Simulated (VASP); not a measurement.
# Cs: single point with PBEsol

Crystal: Cs.

```xyz
8
Lattice="9.5958 0.0000 0.0000 0.0000 9.5958 0.0000 0.0000 0.0000 9.5958" Properties=species:S:1:pos:R:3 pbc="T T T"
Cs    0.0000    0.0000    0.0000
Cs    4.7979    4.7979    4.7979
Cs    2.3990    0.0000    4.7979
Cs    7.1969    0.0000    4.7979
Cs    4.7979    2.3990    0.0000
Cs    4.7979    7.1969    0.0000
Cs    0.0000    4.7979    2.3990
Cs    0.0000    4.7979    7.1969
```

* Program: VASP 6.6.1
* Task: single point
* Functional: PBEsol
* Potentials or basis: VASP PAW PBE potentials, release 64 (Cs_sv)
* Cutoff: 520 eV
* k mesh: 4 × 4 × 4
* Occupations: fermi-dirac, width 0.1 eV
* Spin: no spin polarisation
* Dipole correction: no
* Further INCAR settings: ALGO = Normal; EDIFF = 1e-06; NBANDS = 46

| Item | Value |
| --- | --- |
| Pressure | 0.0 GPa |
| Band gap on the k mesh | zero (bands 36 and 37 overlap by 0.38 eV) |

Levels at points of the mesh, in eV from the Fermi level:
| k point | band 34 | band 35 | band 36 | band 37 | band 38 | band 39 |
| --- | --- | --- | --- | --- | --- | --- |
| (0.00, 0.00, 0.00) | -0.12 | -0.12 | -0.06 | 0.33 | 0.33 | 0.33 |
| (0.50, 0.00, 0.00) | -1.18 | 0.12 | 0.12 | 0.31 | 0.31 | 0.64 |
| (0.50, 0.50, 0.00) | -0.69 | -0.69 | -0.67 | 0.31 | 0.43 | 0.43 |
| (0.50, 0.50, 0.50) | -0.26 | -0.26 | -0.26 | -0.26 | -0.26 | -0.26 |

Wall time 6.7 min on 1 thread of Intel Xeon 8481C, with other jobs on the host, peak memory 0.83 GiB.

Caveat: the PAW data sets were made with another functional, which shifts forces and pressure a little; spin-orbit coupling is left out, which moves the levels of the heavy elements.
